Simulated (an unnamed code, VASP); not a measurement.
**WS2 in VASP and in the unnamed code**

```
W S
1.0
     3.02115    0.00000    0.00000
    -1.51058    2.61640    0.00000
     0.00000    0.00000   11.42376
W S
2 4
Direct
  0.33333 0.66667 0.74975
  0.66667 0.33333 0.25025
  0.33333 0.66667 0.11252
  0.66667 0.33333 0.61202
  0.33333 0.66667 0.38798
  0.66667 0.33333 0.88748
```

Change from the starting cell: equal strain along all axes, cell held, atoms relaxed: -3.0 %.

Alike in both runs: task relaxation of the atoms; functional PBEsol; dispersion D3(BJ); k mesh 12 × 12 × 4; occupations gaussian, width 0.02 eV; no spin polarisation.

```csv
,VASP,unnamed code
version,VASP 6.6.1,unnamed code
potentials or method,"VASP PAW PBE potentials, release 64 (W_sv, S)","scalar-relativistic, plane waves, PAW"
plane-wave cutoff (eV),520,420
valence electrons in the cell,52,52
```

VASP gave:

| Property | Result |
| --- | --- |
| gap on the k mesh at the Fermi level, each at its own relaxed structure (eV) | 0.40 |

Problem. What did the unnamed code give for the same quantities?

Solution. gap on the k mesh at the Fermi level, each at its own relaxed structure (eV): 0.37.

VASP's potentials were made for PBE, not for PBEsol. The unnamed code's warnings: stress scf threshold loose.

Neither program's run includes spin-orbit coupling.

How long it took:

|  | VASP | unnamed code |
| --- | --- | --- |
| wall time | not given | 19 s |
| run on | 2 cores (one MPI rank each) | 1 thread |
| processor | Intel Xeon 6975P-C (Granite Rapids) | Intel Xeon 6975P-C (Granite Rapids) |
| launch command | `mpirun -np 2 vasp_std > vasp.out` | `dft run input.yaml --threads 1 --pin off --max-ram 2560MiB --backend cpu --events-out ev --progress --plain --runs-dir out` |

Each time is that of a single run on a shared host, so it is rough. The unnamed code's time covers its whole relaxation, of 4 steps. The unnamed code was a development build. These times show the scale of the cost.
